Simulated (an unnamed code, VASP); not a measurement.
**One calculation of CaO, two programs**

```xyz
2
Lattice="0.0000 2.3208 2.3208 2.3208 0.0000 2.3208 2.3208 2.3208 0.0000" Properties=species:S:1:pos:R:3 pbc="T T T"
Ca    0.0000    0.0000    0.0000
O     2.2860    2.3440    2.3788
```

Alike in both runs: task single point; functional HF; k mesh 3 × 3 × 3; no spin polarisation.

```csv
,VASP,unnamed code
version,VASP 6.6.1,unnamed-code-dev
potentials or method,"VASP PAW PBE potentials, release 64 (Ca_sv, O), cutoff 520 eV",plane waves
occupations,"gaussian, width 0.01 eV",fixed
```

The unnamed code gave:

- gap on the k mesh at the Fermi level (eV): 14.85
- rms of the force components (eV/Å): 0.272

Question: Which values does VASP return?

Answer: gap on the k mesh at the Fermi level (eV): 15.01; rms of the force components (eV/Å): 0.283.

VASP's potentials were made for PBE, not for HF. Atom by atom the forces differ by 0.011 eV/Å (rms over components).

The k mesh is coarse, so the values compare programs but aren't converged.
